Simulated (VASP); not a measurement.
# PbF2 (I4/mmm) in VASP: a series of runs

Runs on PbF2. Level: PBE+D3(BJ). Tasks: single point.

All numbers are computed with VASP 6.6.1; they aren't measurements. Logs are shortened: lines on timing, memory, paths and dates and some standing lists are left out, and cuts for length are marked.

**1. The cell of the first run**

The structure is tetragonal, space group I4/mmm (No. 139). The conventional cell has a = 4.326 Å, b = 4.326 Å, c = 5.762 Å, α = 90.00°, β = 90.00°, γ = 90.00°. Within 3.4 Å of Pb (site symmetry 4/mmm) lie 8 F at 2.60 Å. Within 3.4 Å of F (site symmetry -4m2) lie 4 Pb at 2.60 Å and 6 F at 2.88 to 3.06 Å.

**2. Single point, PBE+D3(BJ) (strain +0.030 along x and y, -0.030 along z)**

INCAR

```
PREC = Accurate ; ENCUT = 520
EDIFF = 1E-7 ; ISMEAR = 0
SIGMA = 0.05 ; LREAL = F
LASPH = T ; NELM = 100
ALGO = Normal ; ISIF = 2
LWAVE = F ; LCHARG = T
GGA = PE ; IVDW = 12
LELF = T ; LVHAR = T
NBANDS = 21
```

KPOINTS

```
Automatic mesh
0
Gamma
  8 8 8
```

POSCAR

```
PbF2
1.0
    0.0000000000      3.0589455000      2.8807545000
    3.0589455000      0.0000000000      2.8807545000
    3.0589455000      3.0589455000      0.0000000000
Pb F
1 2
Direct
    0.0000000000      0.0000000000      0.0000000000
    0.2500000000      0.2500000000      0.2500000000
    0.7500000000      0.7500000000      0.7500000000
```

Potentials or basis: VASP PAW PBE potentials, release 64 (Pb_d, F).

Started as:

```sh
$ cat potpaw_PBE.64/Pb_d/POTCAR potpaw_PBE.64/F/POTCAR > POTCAR
$ mpirun -np 1 vasp_std > vasp.out
```

OUTCAR:

```text
PREC = Accurate
   ENCUT = 520
   EDIFF = 1E-7
   ISMEAR = 0
   LREAL = F
   LASPH = T
   NELM = 100
   ISIF = 2
   GGA = PE
   IVDW = 12
 IVDW          = 12

 ion  position               nearest neighbor table
   1  0.000  0.000  0.000-   3 2.60   3 2.60   3 2.60   2 2.60   3 2.60   2 2.60   2 2.60   2 2.60

   2  0.250  0.250  0.250-   1 2.60   1 2.60   1 2.60   1 2.60
   3  0.750  0.750  0.750-   1 2.60   1 2.60   1 2.60   1 2.60

  LATTYP: Found a body centered tetragonal cell.
 ALAT       =     4.3260022127
 C/A-ratio  =     1.3318321898

  Lattice vectors:

 A1 = (   0.0000000000,  -3.0589455000,  -2.8807545000)
 A2 = (   0.0000000000,   3.0589455000,  -2.8807545000)
 A3 = (   3.0589455000,   0.0000000000,   2.8807545000)

Analysis of symmetry for initial positions (statically):
=====================================================================
 Subroutine PRICEL returns:
 Original cell was already a primitive cell.

 Routine SETGRP: Setting up the symmetry group for a
 body centered tetragonal supercell.

 Subroutine GETGRP returns: Found 16 space group operations
 (whereof 16 operations were pure point group operations)
 out of a pool of 16 trial point group operations.

The static configuration has the point symmetry D_4h.

Analysis of symmetry for dynamics (positions and initial velocities):
=====================================================================
 Subroutine PRICEL returns:
 Original cell was already a primitive cell.

 Routine SETGRP: Setting up the symmetry group for a
 body centered tetragonal supercell.

 Subroutine GETGRP returns: Found 16 space group operations
 (whereof 16 operations were pure point group operations)
 out of a pool of 16 trial point group operations.

The dynamic configuration has the point symmetry D_4h.

 Subroutine INISYM returns: Found 16 space group operations
 (whereof 16 operations are pure point group operations),
 and found     1 'primitive' translations

----------------------------------------------------------------------------------------

                                     Primitive cell

  volume of cell :      53.9113

  direct lattice vectors                    reciprocal lattice vectors
     0.000000000  3.058945500  2.880754500    -0.163455021  0.163455021  0.173565641
     3.058945500  0.000000000  2.880754500     0.163455021 -0.163455021  0.173565641
     3.058945500  3.058945500  0.000000000     0.163455021  0.163455021 -0.173565641

  length of vectors
     4.201891724  4.201891724  4.326002213     0.289067672  0.289067672  0.289067672

  position of ions in fractional coordinates (direct lattice)
     0.000000000  0.000000000  0.000000000
     0.250000000  0.250000000  0.250000000
     0.750000000  0.750000000  0.750000000

  ion indices of the primitive-cell ions
   primitive index   ion index
                 1           1
                 2           2
                 3           3

----------------------------------------------------------------------------------------

 KPOINTS: Automatic mesh

Automatic generation of k-mesh.
 Grid dimensions read from file:
 generate k-points for:    8    8    8

 Generating k-lattice:

  Cartesian coordinates                     Fractional coordinates (reciprocal lattice)
    -0.020431878  0.020431878  0.021695705     0.125000000  0.000000000  0.000000000
     0.020431878 -0.020431878  0.021695705     0.000000000  0.125000000  0.000000000
     0.020431878  0.020431878 -0.021695705     0.000000000  0.000000000  0.125000000

  Length of vectors
     0.036133459  0.036133459  0.036133459

  Shift w.r.t. Gamma in fractional coordinates (k-lattice)
     0.000000000  0.000000000  0.000000000

 Subroutine IBZKPT returns following result:
 ===========================================

 Found     59 irreducible k-points:

 Following reciprocal coordinates:
            Coordinates               Weight
  0.000000  0.000000  0.000000      1.000000
  0.125000  0.000000  0.000000      8.000000
  0.250000  0.000000  0.000000      8.000000
  0.375000 -0.000000  0.000000      8.000000
  0.500000  0.000000  0.000000      4.000000
  0.125000  0.125000  0.000000      2.000000
[... 16 lines left out ...]
  0.250000 -0.000000  0.125000     16.000000
  0.375000 -0.000000  0.125000     16.000000
 [... further k-points ...]
   k-points           NKPTS =     59   k-points in BZ     NKDIM =     59   number of bands    NBANDS=     21
   number of dos      NEDOS =    301   number of ions     NIONS =      3
   total plane-waves  NPLWV =  32768
   dimension x,y,z NGX =    32 NGY =   32 NGZ =   32
   dimension x,y,z NGXF=    64 NGYF=   64 NGZF=   64
   ions per type =               1   2
   NGX,Y,Z   is equivalent  to a cutoff of  12.66, 12.66, 12.30 a.u.
   NGXF,Y,Z  is equivalent  to a cutoff of  25.32, 25.32, 24.59 a.u.
 SYSTEM =  unknown system
   PREC   = accura    normal or accurate (medium, high low for compatibility)
   ISTART =      0    job   : 0-new  1-cont  2-samecut
   ICHARG =      2    charge: 1-file 2-atom 10-const
   ISPIN  =      1    spin polarized calculation?
   LNONCOLLINEAR =      F non collinear calculations
   LSORBIT =      F    spin-orbit coupling
   LASPH  =      T    aspherical Exc in radial PAW
   ENCUT  =  520.0 eV  38.22 Ry    6.18 a.u.   7.81  7.81  8.04*2*pi/ulx,y,z
   NELM   =    100;   NELMIN=  2; NELMDL= -5     # of ELM steps
   EDIFF  = 0.1E-06   stopping-criterion for ELM
   LREAL  =      F    real-space projection
   EDIFFG = 0.1E-05   stopping-criterion for IOM
   NSW    =      0    number of steps for IOM
   IBRION =     -1    ionic relax: 0-MD 1-quasi-New 2-CG
   NFREE  =      0    steps in history (QN), initial steepest desc. (CG)
   ISIF   =      2    stress and relaxation
   ISYM   =      2    0-nonsym 1-usesym 2-fastsym
   POTIM  = 0.5000    time-step for ionic-motion
   TEBEG  =    0.0;   TEEND  =   0.0 temperature during run
   PSTRESS=    0.0 pullay stress
   NELECT =      28.0000    total number of electrons
   NUPDOWN=      -1.0000    fix difference up-down
   EMIN   =  10.00;   EMAX   =-10.00  energy-range for DOS
   EFERMI =   0.00;   METHOD = LEGACY
   ISMEAR =     0;   SIGMA  =   0.05  broadening in eV -4-tet -1-fermi 0-gaus
   EFERMI_NEDOS =   21; number of points for ismear=-14 and -15
   IALGO  =     38    algorithm
   IMIX   =      4    mixing-type and parameters
     AMIX     =   0.40;   BMIX     =  1.00
     AMIX_MAG =   1.60;   BMIX_MAG =  1.00
  volume/ion in A,a.u.               =      17.97       121.27
  Fermi-wavevector in a.u.,A,eV,Ry     =   1.315934  2.486756 23.560985  1.731684
  Thomas-Fermi vector in A             =   2.446082
   LORBIT       =      0    0 simple, 1 ext, 2 COOP (PROOUT), +10 PAW based schemes
   GGA     = PE    functional components
   LHFCALC =     F    Hartree Fock is set to
   AEXX    =    0.0000 exact exchange contribution
   IVDW    =    12    specifies the selected vdW correction
   LEPSILON=     F    determine dielectric tensor
   LRPA    =     F    only Hartree local field effects (RPA)
 non-spin polarized calculation
 Gauss-broadening in eV      SIGMA  =   0.05
  energy-cutoff  :      520.00
  volume of cell :       53.91
 maximum number of plane-waves:      1472
   NGX = 15   NGY = 15   NGZ = 17

 number of electron      28.0000024 magnetization

 Free energy of the ion-electron system (eV)
  ---------------------------------------------------
  ext. energy  EPLUGINS =         0.00000000
  ---------------------------------------------------
  free energy    TOTEN  =       -14.32930738 eV

  energy without entropy =      -14.32930738  energy(sigma->0) =      -14.32930738

 E-fermi :   1.8649     XC(G=0):  -9.2361

 val. band max:        1.5788719877   @ k =  -0.2500   0.2500   0.5000
 cond. band min:       5.7855816431   @ k =   0.5000   0.5000   0.0000
 fundamental gap:      4.2067096554
 Fermi energy:         1.8648929530

 k-point     1 :       0.0000    0.0000    0.0000
  band No.  band energies     occupation
      1     -19.3375      2.00000
      2     -18.7674      2.00000
      3     -12.9570      2.00000
      4     -12.9570      2.00000
      5     -12.9191      2.00000
      6     -12.9117      2.00000
[... 13 lines left out ...]
     20      17.1587      0.00000
     21      18.4438      0.00000

 k-point     2 :       0.1250    0.0000    0.0000
  band No.  band energies     occupation
      1     -19.3101      2.00000
      2     -18.7924      2.00000
      3     -12.9514      2.00000
      4     -12.9400      2.00000
      5     -12.9126      2.00000
      6     -12.9035      2.00000
[... 13 lines left out ...]
     20      16.6070      0.00000
     21      18.1168      0.00000

 k-point     3 :       0.2500    0.0000    0.0000
  band No.  band energies     occupation
      1     -19.2379      2.00000
      2     -18.8572      2.00000
      3     -12.9420      2.00000
      4     -12.9285      2.00000
      5     -12.9036      2.00000
      6     -12.8869      2.00000
[... 13 lines left out ...]
     20      15.9124      0.00000
     21      17.0240      0.00000

 k-point     4 :       0.3750   -0.0000    0.0000
  band No.  band energies     occupation
      1     -19.1446      2.00000
      2     -18.9411      2.00000
      3     -12.9387      2.00000
      4     -12.9322      2.00000
      5     -12.8870      2.00000
      6     -12.8747      2.00000
[... 13 lines left out ...]
     20      15.4858      0.00000
     21      16.0025      0.00000

 k-point     5 :       0.5000    0.0000    0.0000
  band No.  band energies     occupation
      1     -19.0725      2.00000
      2     -19.0085      2.00000
      3     -12.9387      2.00000
      4     -12.9344      2.00000
      5     -12.8799      2.00000
      6     -12.8682      2.00000
[... 13 lines left out ...]
     20      15.3273      0.00000
     21      15.5914      0.00000
[... 382 lines left out ...]
     20      17.8813      0.00000
     21      18.4404      0.00000

 k-point    22 :       0.1250    0.0000    0.1250
  band No.  band energies     occupation
      1     -19.3052      2.00000
      2     -18.7959      2.00000
      3     -12.9448      2.00000
      4     -12.9274      2.00000
      5     -12.9119      2.00000
      6     -12.9109      2.00000
[... 13 lines left out ...]
     20      17.0176      0.00000
     21      17.8908      0.00000

 k-point    23 :       0.2500   -0.0000    0.1250
  band No.  band energies     occupation
      1     -19.2527      2.00000
      2     -18.8418      2.00000
      3     -12.9335      2.00000
      4     -12.9183      2.00000
      5     -12.9040      2.00000
      6     -12.8913      2.00000
[... 13 lines left out ...]
     20      16.5887      0.00000
     21      17.5390      0.00000

 k-point    24 :       0.3750   -0.0000    0.1250
  band No.  band energies     occupation
      1     -19.1717      2.00000
      2     -18.9133      2.00000
      3     -12.9273      2.00000
      4     -12.9244      2.00000
      5     -12.8872      2.00000
      6     -12.8799      2.00000
[... 13 lines left out ...]
     20      16.0445      0.00000
     21      17.1447      0.00000

 [... further k-points ...]

------------------------ aborting loop because EDIFF is reached ----------------------------------------

 Edisp (eV)   -0.44519

 E8    (eV) :    -0.1921

  FORCE on cell =-STRESS in cart. coord.  units (eV):
  Direction    XX          YY          ZZ          XY          YZ          ZX
  --------------------------------------------------------------------------------------
  -------------------------------------------------------------------------------------
  Total      -0.84543    -0.84543     0.22636     0.00000    -0.00000    -0.00000
  in kB     -25.12506   -25.12506     6.72719     0.00000    -0.00000    -0.00000
  external pressure =      -14.51 kB  Pullay stress =        0.00 kB

 VOLUME and BASIS-vectors are now :
 -----------------------------------------------------------------------------
  energy-cutoff  :      520.00
  volume of cell :       53.91
      direct lattice vectors                 reciprocal lattice vectors
     0.000000000  3.058945500  2.880754500    -0.163455021  0.163455021  0.173565641
     3.058945500  0.000000000  2.880754500     0.163455021 -0.163455021  0.173565641
     3.058945500  3.058945500  0.000000000     0.163455021  0.163455021 -0.173565641

 POSITION                                       TOTAL-FORCE (eV/Angst)
 -----------------------------------------------------------------------------------
      0.00000      0.00000      0.00000        -0.000000     -0.000000     -0.000000
      1.52947      1.52947      1.44038        -0.000000      0.000000     -0.000000
      4.58842      4.58842      4.32113         0.000000     -0.000000      0.000000
 -----------------------------------------------------------------------------------
    total drift:                                0.000000     -0.000000      0.000000

  FREE ENERGIE OF THE ION-ELECTRON SYSTEM (eV)
  ---------------------------------------------------
  free  energy   TOTEN  =       -14.7744934729 eV

  energy  without entropy=      -14.7744934729  energy(sigma->0) =      -14.77449347
```

It took 23 s on 1 thread of Intel Xeon 6975P-C (Granite Rapids), shared host; peak memory 0.22 GiB.

What came out:

| Item | Value |
| --- | --- |
| Free energy | -14.7745 eV |
| Pressure | -1.5 GPa |
| Band gap on the k mesh | 4.21 eV (least direct gap 4.49 eV) |
| Dispersion energy per atom | -0.148 eV |

Caveat: the cell differs from its parent crystal (strain +0.030 along x and y, -0.030 along z); spin-orbit coupling is left out, which moves the levels of the heavy elements. A k mesh can miss the band edges.

**3. Single point, PBE+D3(BJ) (strain +0.030 along x and y, -0.015 along z)**

INCAR

```
SYSTEM = PbF2
PREC = Accurate
ENCUT = 520
EDIFF = 1E-6
ISMEAR = 0
SIGMA = 0.05
LREAL = .FALSE.
LASPH = .TRUE.
NELM = 100
ALGO = Normal
ISIF = 2
LWAVE = .FALSE.
LCHARG = .FALSE.
GGA = PE
IVDW = 12
NBANDS = 21
```

KPOINTS

```
regular mesh
0
G
  8 8 8
  0 0 0
```

POSCAR

```
PbF2
1.0
    0.0000000000      3.0589455000      2.9253022500
    3.0589455000      0.0000000000      2.9253022500
    3.0589455000      3.0589455000      0.0000000000
Pb F
1 2
Direct
    0.0000000000      0.0000000000      0.0000000000
    0.2500000000      0.2500000000      0.2500000000
    0.7500000000      0.7500000000      0.7500000000
```

Potentials or basis: VASP PAW PBE potentials, release 64 (Pb_d, F).

Started as:

```sh
$ cat potpaw_PBE.64/Pb_d/POTCAR potpaw_PBE.64/F/POTCAR > POTCAR
$ mpirun -np 1 vasp_std > vasp.out
```

Run time: 21 s. Hardware: 1 thread of Intel Xeon 6975P-C (Granite Rapids), shared host; peak memory 0.22 GiB.

It converged, with:

| Quantity | Value |
| --- | --- |
| Free energy | -14.7757 eV |
| Pressure | -2.4 GPa |
| Band gap on the k mesh | 4.26 eV (least direct gap 4.51 eV) |
| Dispersion energy per atom | -0.146 eV |

Stress tensor (GPa, compression positive):
```
-3.15  0.00  0.00
 0.00 -3.15  0.00
 0.00  0.00 -0.77
```

Levels at points of the mesh, in eV from the valence-band top:
| k point | band 12 | band 13 | band 14 | band 15 | band 16 | band 17 |
| --- | --- | --- | --- | --- | --- | --- |
| (0.00, 0.00, 0.00) | -1.84 | -1.84 | -1.55 | 6.50 | 6.70 | 6.70 |
| (0.50, 0.00, 0.00) | -1.94 | -1.89 | -0.08 | 4.92 | 7.39 | 7.46 |
| (0.50, 0.50, 0.00) | -1.41 | -1.22 | -0.38 | 4.26 | 7.59 | 7.59 |
| (0.50, 0.00, 0.50) | -1.41 | -1.23 | -0.15 | 4.36 | 7.49 | 7.78 |

Caveat: the cell differs from its parent crystal (strain +0.030 along x and y, -0.015 along z); spin-orbit coupling is left out, which moves the levels of the heavy elements.

**4. Single point, PBE+D3(BJ) (strain +0.030 along x and y, +0.000 along z)**

INCAR

```
PREC = Accurate
ENCUT = 520
EDIFF = 1E-6
ISMEAR = 0
SIGMA = 0.05
LREAL = False
LASPH = True
NELM = 100
ALGO = Normal
ISIF = 2
LWAVE = False
LCHARG = False
GGA = PE
IVDW = 12
NBANDS = 21
```

KPOINTS

```
regular mesh
0
Gamma
  8 8 8
```

POSCAR

```
PbF2
1.0
    0.0000000000      3.0589455000      2.9698500000
    3.0589455000      0.0000000000      2.9698500000
    3.0589455000      3.0589455000      0.0000000000
Pb F
1 2
Direct
    0.0000000000      0.0000000000      0.0000000000
    0.2500000000      0.2500000000      0.2500000000
    0.7500000000      0.7500000000      0.7500000000
```

Started as:

```sh
$ cat potpaw_PBE.64/Pb_d/POTCAR potpaw_PBE.64/F/POTCAR > POTCAR
$ mpirun -np 1 vasp_std > vasp.out
```

Run time: 21 s. Hardware: 1 thread of Intel Xeon 6975P-C (Granite Rapids), shared host; peak memory 0.22 GiB.

Results (log left out):

* Free energy: -14.7696 eV
* Pressure: -3.2 GPa
* Band gap on the k mesh: 4.31 eV (least direct gap 4.53 eV)
* Dispersion energy per atom: -0.144 eV

Stress tensor (GPa, compression positive):
```
-3.69  0.00  0.00
 0.00 -3.69  0.00
 0.00  0.00 -2.11
```

Levels at points of the mesh, in eV from the valence-band top:
```csv
k point,band 12,band 13,band 14,band 15,band 16,band 17
"(0.00, 0.00, 0.00)",-1.70,-1.70,-1.51,6.55,6.68,6.68
"(0.50, 0.00, 0.00)",-1.83,-1.79,-0.04,4.96,7.38,7.42
"(0.50, 0.50, 0.00)",-1.29,-1.17,-0.29,4.31,7.58,7.58
"(0.50, 0.00, 0.50)",-1.29,-1.18,-0.15,4.38,7.51,7.70
```

Caveat: the cell differs from its parent crystal (strain +0.030 along x and y, +0.000 along z); the cell stands under tension; spin-orbit coupling is left out, which moves the levels of the heavy elements.

**5. Overview**

```tsv
cell	gap on the mesh (eV)	pressure (GPa)
a = 4.202, b = 4.202, c = 4.326 Å, angles 59.0, 59.0, 62.0°, 3 atoms	4.21	-1.5
a = 4.233, b = 4.233, c = 4.326 Å, angles 59.3, 59.3, 61.5°, 3 atoms	4.26	-2.4
a = 4.263, b = 4.263, c = 4.326 Å, angles 59.5, 59.5, 61.0°, 3 atoms	4.31	-3.2
```

Alike in all rows: task single point; level PBE+D3(BJ); potentials or basis VASP PAW PBE potentials, release 64 (Pb_d, F); no spin polarisation; k mesh 8 × 8 × 8; cutoff (eV) 520; smearing gaussian 0.05 eV.

Caveats: spin-orbit coupling is left out, which moves the levels of the heavy elements; the cell stands under tension (at least some runs).

Absolute energies hang on the potentials; compare differences alone.
